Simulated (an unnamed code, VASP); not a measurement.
## Si in VASP and in the unnamed code

```
Si
1.0
    -3.34558    3.34558    1.93042
     3.34558   -3.34558    1.93042
     3.34558    3.34558   -1.93042
Si
4
Direct
  0.16649 0.16649 0.35722
  0.80927 0.80927 0.64278
  0.19073 0.83351 0.00000
  0.83351 0.19073 0.00000
```

Change from the starting cell: mode 4 frozen in at -0.047 Å, equal normal strain along x, y and z +0.0000.

Alike in both runs: task single point; functional PBE; k mesh 10 × 10 × 10; occupations gaussian, width 0.05 eV; no spin polarisation.

|  | VASP | unnamed code |
| --- | --- | --- |
| version | VASP 6.6.1 | unnamed code |
| potentials or method | VASP PAW PBE potentials, release 64 (Si) | scalar-relativistic, plane waves, PAW |
| plane-wave cutoff (eV) | 520 | 420 |
| valence electrons in the cell | 16 | 16 |

|  | VASP | unnamed code | unnamed code less VASP |
| --- | --- | --- | --- |
| gap on the k mesh at the Fermi level (eV) | 0.39 | 0.39 | 0.000 |
| least direct gap on the mesh (eV) | 0.49 | 0.49 | 0.000 |
| pressure (GPa) | -0.1 | -0.1 | +0.05 |
| rms of the force components (eV/Å) | 0.062 | 0.062 | -0.0003 |

Atom by atom the forces differ by 0.000 eV/Å (rms over components). The functional is the same, so the differences come from potentials, cutoffs and numerics.

Cost of the runs:

- unnamed code: 11 s of wall time on 1 thread of an Intel Xeon Platinum 8488C (Sapphire Rapids), started by `dft run input.yaml --threads 1 --pin off --max-ram 2048MiB --backend cpu --events-out ev --progress --plain --runs-dir out`.

Each time is that of a single run on a host shared with other jobs, which can slow it. A run may also have computed things that aren't shown. The unnamed code was a development build. These times show the scale of the cost.
